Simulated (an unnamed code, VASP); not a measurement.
Cd2Hg3O5: VASP beside the unnamed code

```
CELL_PARAMETERS angstrom
5.68288 -1.70612 0.00000
5.68288 1.70612 0.00000
-4.04626 0.00000 7.41105
ATOMIC_POSITIONS crystal
Cd 0.59890 0.59890 0.40247
Cd 0.40110 0.40110 0.59753
Hg 0.79719 0.79719 0.20244
Hg 0.00000 0.00000 0.00000
Hg 0.20281 0.20281 0.79756
O 0.40451 0.40451 0.10749
O 0.59549 0.59549 0.89251
O 0.79949 0.79949 0.68727
O 0.00000 0.00000 0.50000
O 0.20051 0.20051 0.31273
```

Alike in both runs: functional PBE; k mesh 6 × 6 × 4; occupations gaussian, width 0.1 eV; no spin polarisation.

The unnamed code relaxed the structure, and its values are those at the end. VASP's run is a single point on that final structure, the one shown.

|  | VASP | unnamed code |
| --- | --- | --- |
| version | VASP 6.6.1 | unnamed code |
| potentials or method | VASP PAW PBE potentials, release 64 (Cd, Hg, O) | scalar-relativistic, plane waves, PAW |
| plane-wave cutoff (eV) | 600 | 420 |
| valence electrons in the cell | 90 | 130 |

VASP gave:

| Quantity | Value |
| --- | --- |
| gap on the k mesh at the Fermi level (eV) | none |
| pressure (GPa) | 1.0 |
| rms of the force components (eV/Å) | 0.005 |

What did the unnamed code give for the same quantities?

gap on the k mesh at the Fermi level (eV): none; pressure (GPa): 0.1; rms of the force components (eV/Å): 0.004.

A gap of «none» marks a metal or a gap that the smearing closes. VASP's potentials hold 90 valence electrons a cell and the unnamed code's 130, so a difference there can come from the potentials and not from the codes.

Neither program's run includes spin-orbit coupling.

Cost of the runs:

|  | VASP | unnamed code |
| --- | --- | --- |
| wall time | not given | 31 s |
| run on | 1 core | 4 threads |
| processor | virtual AMD Turin | Intel Xeon at 2.5 GHz (Skylake/Cascade Lake) |
| launch command | `mpirun -np 1 vasp_std > vasp.out` | `dft run input.yaml --threads 4 --pin off --max-ram 8192MiB --backend cpu --events-out ev --progress --plain --runs-dir out` |

Each time is that of a single run on a host shared with other jobs, which can slow it. The unnamed code's time covers its whole relaxation, of 2 steps. The unnamed code was a development build. These times show the scale of the cost.
